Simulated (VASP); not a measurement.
A run of VASP 6.6.1:

INCAR

```
SYSTEM = CuPd
ALGO = Normal
EDIFF = 1E-7
EDIFFG = -0.001
ENCUT = 600
GGA_COMPAT = .FALSE.
IBRION = 2
ISIF = 3
ISMEAR = -1
LASPH = .TRUE.
LCHARG = .FALSE.
LREAL = .FALSE.
LWAVE = .FALSE.
NELM = 120
NELMIN = 4
NSW = 80
PREC = Accurate
SIGMA = 0.15
```

KPOINTS

```
k-points
0
G
  14 14 14
  0 0 0
```

File POSCAR:

```
CuPd
1.0
    2.9298401430      0.0000000000      0.0000000000
    0.0000000000      2.9298401430      0.0000000000
    0.0000000000      0.0000000000      2.9298401430
Cu Pd
1 1
Direct
    0.0000000000      0.0000000000      0.0000000000
    0.5000000000      0.5000000000      0.5000000000
```

Potentials or basis: VASP PAW LDA potentials, release 64 (Cu, Pd).

The run is started by

```sh
$ cat potpaw_LDA.64/Cu/POTCAR potpaw_LDA.64/Pd/POTCAR > POTCAR
$ mpirun -np 1 vasp_std > vasp.out
```

Hardware: 1 thread of Intel Xeon 8481C, with other jobs on the host.

Question: Estimate the wall time of this run.

Answer: Run time: 65 s on 1 thread of Intel Xeon 8481C (shared host), peak memory 0.18 GiB. Counts: scf iterations 31, k points 120, ion steps 3.
